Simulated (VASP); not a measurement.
Input of a VASP 6.6.1 run:

File INCAR:

```
PREC = Accurate ; ENCUT = 500
EDIFF = 1E-6 ; ISMEAR = -1
SIGMA = 0.1 ; LREAL = False
LASPH = True ; NELM = 120
ALGO = Normal ; ISIF = 2
LWAVE = False ; LCHARG = True
LELF = True ; LVHAR = True
NBANDS = 47 ; GGA_COMPAT = False
```

KPOINTS

```
Automatic mesh
0
Gamma
  3 3 3
```

File POSCAR:

```
BaScSb3
1.0
    7.2564400000      0.0000000000      0.0000000000
   -3.6282200000      6.2842640000      0.0000000000
    0.0000000000      0.0000000000      6.2274780000
Sc Sb Ba
2 6 2
Direct
    0.0000000000      0.0000000000      0.0000000000
    0.0000000000      0.0000000000      0.5000000000
    0.1655000000      0.3310000000      0.2500000000
    0.8345000000      0.1655000000      0.7500000000
    0.6690000000      0.8345000000      0.2500000000
    0.8345000000      0.6690000000      0.7500000000
    0.1655000000      0.8345000000      0.2500000000
    0.3310000000      0.1655000000      0.7500000000
    0.3333000000      0.6667000000      0.7500000000
    0.6666000000      0.3333000000      0.2500000000
```

Potentials or basis: VASP PAW LDA potentials, release 64 (Sc_sv, Sb, Ba_sv).

The run is started by

```sh
$ cat potpaw_LDA.64/Sc_sv/POTCAR potpaw_LDA.64/Sb/POTCAR potpaw_LDA.64/Ba_sv/POTCAR > POTCAR
$ mpirun -np 1 vasp_std > vasp.out
```

(1) What does it give for the pressure?

(2) Estimate the largest force.

(3) Estimate the band gap on the k mesh.

Answers

(1) 7.1 GPa.

(2) 3.167 eV/Å.

(3) zero (bands 36 and 37 overlap by 1.22 eV).

Caveat: the cell stands under pressure; spin-orbit coupling is left out, which moves the levels of the heavy elements; forces of over 1 eV/Å act on the atoms, so gaps and moduli don't describe the material at rest.

The LDA single point behind this (10 atoms in its input) took 2 min of wall time on one MPI rank of Intel Xeon (Emerald Rapids). The host was shared with other jobs, which can slow a run.
